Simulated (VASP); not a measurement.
The system is ZrS2.

```
Zr S
1.0
     3.69138    0.00000    0.00000
    -1.84569    3.19683    0.00000
     0.00000    0.00000    6.04108
Zr S
1 2
Direct
  0.00000 0.00000 0.00000
  0.66667 0.33333 0.76209
  0.33333 0.66667 0.23791
```

Base run:

| Quantity | Value |
| --- | --- |
| Program | VASP 6.6.1 |
| Functional | r2SCAN |
| Potentials or basis | VASP PAW PBE potentials, release 64 (Zr_sv, S) |
| Cutoff | 550 eV |
| k mesh | 5 × 5 × 3 |
| Occupations | fermi-dirac, width 0.02 eV |
| Spin | no spin polarisation |

Its results: band gap on the k mesh 1.47 eV (least direct gap 1.95 eV); pressure 0.1 GPa; largest force 0.029 eV/Å.

**Question.** The run is repeated on the same cell with these changes: k mesh from 5 × 5 × 3 to 3 × 3 × 2. What comes out?

**Answer.** Band gap on the k mesh 1.56 eV (least direct gap 1.91 eV); pressure 0.5 GPa; largest force 0.110 eV/Å.

Caveats: some runs use coarse meshes; the PAW data sets were made with another functional, which shifts forces and pressure a little.

A k mesh can miss the band edges.

Of two timed runs behind this (r2SCAN single point; inputs of 3 atoms), the shorter needed 68 s of wall time and the longer 98 s, on one MPI rank of Intel Xeon 8259CL. Launch command: `mpirun -np 1 vasp_std > vasp.out`. The hosts were shared with other jobs, which can slow a run.
